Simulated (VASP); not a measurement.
Set up this calculation in VASP 6.6.1, as the native input.

| Property | Result |
| --- | --- |
| Task | single point |
| Functional | PBE |
| Potentials or basis | VASP PAW PBE potentials, release 64 (Ni, F) |
| Cutoff | 600 eV |
| k mesh | 4 × 4 × 3 |
| Occupations | gaussian, width 0.15 eV |
| Spin | collinear spin, ferromagnetic start |
| Starting moments | [2.0, 0.0, 0.0, 0.0, 0.0] μB |
| Dipole correction | no |
| Further INCAR settings | ALGO = Normal; EDIFF = 1e-06; NBANDS = 31 |

The structure of NiF4 lies in POSCAR:

```
NiF4
1.0
    4.4030617045      0.0000000000      0.0000000000
   -2.2015308522      3.8131632905      0.0000000000
    0.0000000000      0.0000000000      3.7631630468
Ni F
1 4
Direct
    0.0000000000      0.0000000000      0.5000000000
    0.0000000000      0.0000000000      0.0000000000
    0.5000000000      0.0000000000      0.5000000000
    0.0000000000      0.5000000000      0.5000000000
    0.5000000000      0.5000000000      0.5000000000
```

The cell was generated, and may not be a known phase.

These files were run (other wordings do the same):

INCAR

```
PREC = Accurate
ENCUT = 600
EDIFF = 1E-6
ISMEAR = 0
SIGMA = 0.15
LREAL = F
LASPH = T
NELM = 200
ALGO = Normal
ISIF = 2
LWAVE = F
LCHARG = F
ISPIN = 2
MAGMOM = 2 0 0 0 0
LORBIT = 11
LMAXMIX = 4
GGA = PE
NBANDS = 31
GGA_COMPAT = F
```

KPOINTS

```
regular mesh
0
Gamma
  4 4 3
```

Potentials or basis: VASP PAW PBE potentials, release 64 (Ni, F).

The run is started by

```sh
$ cat potpaw_PBE.64/Ni/POTCAR potpaw_PBE.64/F/POTCAR > POTCAR
$ mpirun -np 1 vasp_std > vasp.out
```

It gave:

* Pressure: -1.2 GPa
* Net moment: 2.43 μB per cell
* Site moments: Ni +1.94; F +0.21, +0.08 (each value once) μB
* Valence electrons inside the program's atomic spheres: Ni 8.57; F 6.07, 5.92 (each value once)

Caveat: the k points lie up to 0.56 Å⁻¹ apart; a cell with one magnetic atom can't hold antiferromagnetic order, which such compounds often take.

It took 85 s on 1 thread of Intel Xeon 8481C, on a shared host, peak memory 0.22 GiB.
